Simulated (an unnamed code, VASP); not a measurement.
**TiO2 in VASP and in the unnamed code**

```
Ti O
1.0
    -1.89210    1.89210    4.75730
     1.89210   -1.89210    4.75730
     1.89210    1.89210   -4.75730
Ti O
2 4
Direct
  0.00000 0.00000 0.00000
  0.75000 0.25000 0.50000
  0.20810 0.20810 0.00000
  0.95810 0.45810 0.50000
  0.54190 0.04190 0.50000
  0.79190 0.79190 0.00000
```

Alike in both runs: task relaxation of cell and atoms; functional PBEsol; k mesh 6 × 6 × 6; no spin polarisation.

|  | VASP | unnamed code |
| --- | --- | --- |
| version | VASP 6.6.1 | unnamed code |
| potentials or method | VASP PAW PBE potentials, release 64 (Ti_sv, O), cutoff 600 eV | plane waves, PAW |
| occupations | gaussian, width 0.01 eV | fixed |
| valence electrons in the cell | 48 | 48 |

```csv
,VASP,unnamed code,unnamed code less VASP
relaxed volume (Å³/atom),11.29,11.31,+0.023
relaxed length of the cell vector where the two differ most in proportion (Å),5.456,5.470,+0.0139
```

VASP's potentials were made for PBE, not for PBEsol.
